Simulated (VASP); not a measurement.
AlGaAs2: single point with PBE

Crystal: AlGaAs2.

```
Al As Ga
1.0
     7.49345    0.00000    0.00000
     0.00000    7.49345    0.00000
     0.00000    0.00000    5.30000
Al As Ga
4 8 4
Cartesian
  0.0148 -0.0284 0.0138
  0.0280 3.6489 0.1360
  3.7725 0.0941 -0.0837
  3.8029 3.7224 0.0466
  -0.1726 0.0858 2.6434
  1.8151 1.9168 0.0775
  -0.1298 3.7851 2.6455
  1.7831 5.6004 -0.0225
  3.7517 -0.0033 2.5985
  5.6480 1.8147 0.0379
  3.7951 3.7729 2.5379
  5.7577 5.5880 0.0031
  1.9362 1.9743 2.6949
  1.7938 5.5990 2.6081
  5.6240 1.8191 2.7047
  5.6838 5.6874 2.6471
```

| Property | Result |
| --- | --- |
| Program | VASP 6.6.1 |
| Task | single point |
| Functional | PBE |
| Potentials or basis | VASP PAW PBE potentials, release 64 (Al, As, Ga_d) |
| Cutoff | 520 eV |
| k mesh | 2 × 2 × 4 |
| Occupations | fermi-dirac, width 0.052 eV |
| Spin | no spin polarisation |

```yaml
Pressure: 3.8 GPa
Largest_force: 0.831 eV/Å
Band_gap_on_the_k_mesh: zero (bands 52 and 53 overlap by 0.40 eV)
```

Forces on the atoms (eV/Å):
```
Al   0.158  0.137 -0.069
Al  -0.196  0.337 -0.390
Al  -0.199 -0.345  0.133
Al  -0.059  0.172 -0.485
As   0.810 -0.044  0.034
As   0.544 -0.329 -0.227
As   0.303  0.010  0.334
As   0.659 -0.021 -0.068
As  -0.216 -0.205  0.052
As  -0.278  0.038 -0.158
As   0.181  0.116  0.572
As  -0.542 -0.214  0.003
Ga  -0.185 -0.193  0.147
Ga   0.137  0.054  0.072
Ga  -0.587  0.587  0.034
Ga  -0.531 -0.099  0.017
```

Stress tensor (GPa, compression positive):
```
 5.02 -0.29 -0.20
-0.29  4.69  0.15
-0.20  0.15  1.61
```

Levels at points of the mesh, in eV from the Fermi level:
```
           k point  band 48  band 49  band 50  band 51  band 52  band 53  band 54  band 55  band 56  band 57
(0.00, 0.00, 0.00)    -2.07    -0.61    -0.55    -0.16    -0.11     0.10     0.16     0.19     1.14     1.76
(0.50, 0.00, 0.00)    -1.82    -1.33    -0.93    -0.35    -0.19    -0.10     0.23     0.37     0.49     0.52
(0.00, 0.50, 0.00)    -1.88    -1.18    -1.13    -0.43    -0.30     0.06     0.15     0.32     0.59     0.70
(0.50, 0.50, 0.00)    -1.62    -1.50    -1.48    -1.37    -1.35     0.50     0.55     0.64     0.76     2.47
(0.00, 0.00, 0.50)    -0.18     0.08     0.12     0.19     0.30     0.52     0.89     2.52     2.54     2.71
(0.50, 0.00, 0.50)    -0.98    -0.87    -0.84    -0.71    -0.45     1.42     1.52     1.88     1.92     2.03
(0.00, 0.50, 0.50)    -0.97    -0.95    -0.74    -0.64    -0.59     1.45     1.54     1.86     2.00     2.11
(0.50, 0.50, 0.50)    -0.50    -0.17    -0.11     0.00     0.03     1.64     1.70     1.76     1.91     2.01
```

Run time: 4.2 min on 1 thread of AMD EPYC 9R14 (Zen 4), with other jobs on the host, peak memory 0.39 GiB.

Caveat: the k points lie up to 0.42 Å⁻¹ apart; the atoms stand as in a frame of molecular dynamics; semilocal functionals underestimate gaps, and a narrow one can read as zero.
